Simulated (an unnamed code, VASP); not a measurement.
## Se in VASP and in the unnamed code

```
Se
1.0
     0.00000    2.97196    2.97196
     2.97196    0.00000    2.97196
     2.97196    2.97196    0.00000
Se
2
Cartesian
  -0.7430 -0.7430 -0.7430
  0.7430 0.7430 0.7430
```

Alike in both runs: task relaxation of cell and atoms; functional PBE; k mesh 11 × 11 × 11; occupations fermi-dirac, width 0.1 eV; no spin polarisation.

|  | VASP | unnamed code |
| --- | --- | --- |
| version | VASP 6.6.1 | unnamed code |
| potentials or method | VASP PAW PBE potentials, release 64 (Se) | PAW with the unnamed code's default frozen-core files, scalar-relativistic |
| plane-wave cutoff (eV) | 600 | 420 |
| valence electrons in the cell | 12 | 32 |

VASP gave:

- relaxed volume (Å³/atom): 31.77
- relaxed cell length with the largest relative difference (Å): 4.479

Q: Estimate the unnamed code's values.

A: Relaxed volume (Å³/atom): 31.73; relaxed cell length with the largest relative difference (Å): 4.477.

VASP's potentials hold 12 valence electrons a cell and the unnamed code's 32, so a difference there can come from the potentials and not from the codes.

Noted on VASP's run: the volume moved by over 15 %.

Cost of the runs:

- unnamed code: 6.7 s of wall time on 1 thread of an Intel Xeon 6975P-C (Granite Rapids), started by `dft run input.yaml --threads 1 --pin off --max-ram 2048MiB --backend cpu --events-out ev --progress --plain --runs-dir out`.

Each time is that of a single run on a host shared with other jobs, which can slow it. The unnamed code's time covers its whole relaxation, of 5 steps. The unnamed code was a development build. These times show the scale of the cost.
